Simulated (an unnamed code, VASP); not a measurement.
Au: VASP beside the unnamed code

INCAR

```
SYSTEM = Au
PREC = Accurate
ENCUT = 520
EDIFF = 1E-6
ISMEAR = 0
SIGMA = 0.15
LREAL = .FALSE.
LASPH = .TRUE.
NELM = 60
ALGO = Fast
ISIF = 2
LWAVE = .FALSE.
LCHARG = .FALSE.
GGA = PS
NBANDS = 12
```

KPOINTS

```
regular mesh
0
G
  20 20 20
  0 0 0
```

The input POSCAR:

```
Au
1.0
   -1.6572690000      1.5578328600      1.6572690000
    1.6572690000     -1.5578328600      1.6572690000
    1.6572690000      1.5578328600     -1.6572690000
Au
1
Direct
    0.0000000000      0.0000000000      0.0000000000
```

Input for the unnamed code:

```yaml
crystal:
  lattice:
    - [-1.657269, 1.55783286, 1.657269]
    - [1.657269, -1.55783286, 1.657269]
    - [1.657269, 1.55783286, -1.657269]
  atoms:
    - { symbol: Au, position: [0.0, 0.0, 0.0] }
basis:
  ecutwfc: 420
kpoints:
  mp_grid: { grid: [20, 20, 20] }
hamiltonian:
  xc: pbesol
scf:
  occupations: { method: gaussian, width: 0.15 }
output:
  forces: true
  stress: true
  eigenvalues: true
```

Change from the starting cell: strain -0.0600 x Voigt [0, 1, 0, 0, 0, 0], atoms carried along.

Alike in both runs: task single point; functional PBEsol; k mesh 20 × 20 × 20; occupations gaussian, width 0.15 eV; no spin polarisation.

|  | VASP | unnamed code |
| --- | --- | --- |
| version | VASP 6.6.1 | unnamed code |
| potentials or method | VASP PAW PBE potentials, release 64 (Au) | scalar-relativistic, plane waves, PAW |
| plane-wave cutoff (eV) | 520 | 420 |
| valence electrons in the cell | 11 | 19 |

VASP gave:

| Property | Result |
| --- | --- |
| gap on the k mesh at the Fermi level (eV) | none |
| pressure (GPa) | -0.9 |
| traceless stress, the component that is largest in VASP (GPa) | -0.44 |

Q: Estimate the unnamed code's values.

A: gap on the k mesh at the Fermi level (eV): none; pressure (GPa): -0.7; traceless stress, the component that is largest in VASP (GPa): -0.43.

VASP's potentials were made for PBE, not for PBEsol. A gap of «none» marks a metal or a gap that the smearing closes. VASP's potentials hold 11 valence electrons a cell and the unnamed code's 19, so a difference there can come from the potentials and not from the codes.

Neither program's run includes spin-orbit coupling.

How long it took:

|  | VASP | unnamed code |
| --- | --- | --- |
| wall time | not given | 13 s |
| run on | 1 core | 1 thread |
| processor | Intel Xeon 6975P-C (Granite Rapids) | Intel Xeon at 2.5 GHz (Skylake/Cascade Lake) |
| launch command | `mpirun -np 1 vasp_std > vasp.out` | `dft run input.yaml --threads 1 --pin off --max-ram 2560MiB --backend cpu --events-out ev --progress --plain --runs-dir out` |

Each time is that of a single run on a host shared with other jobs, which can slow it. A run may also have computed things that aren't shown. The unnamed code was a development build.
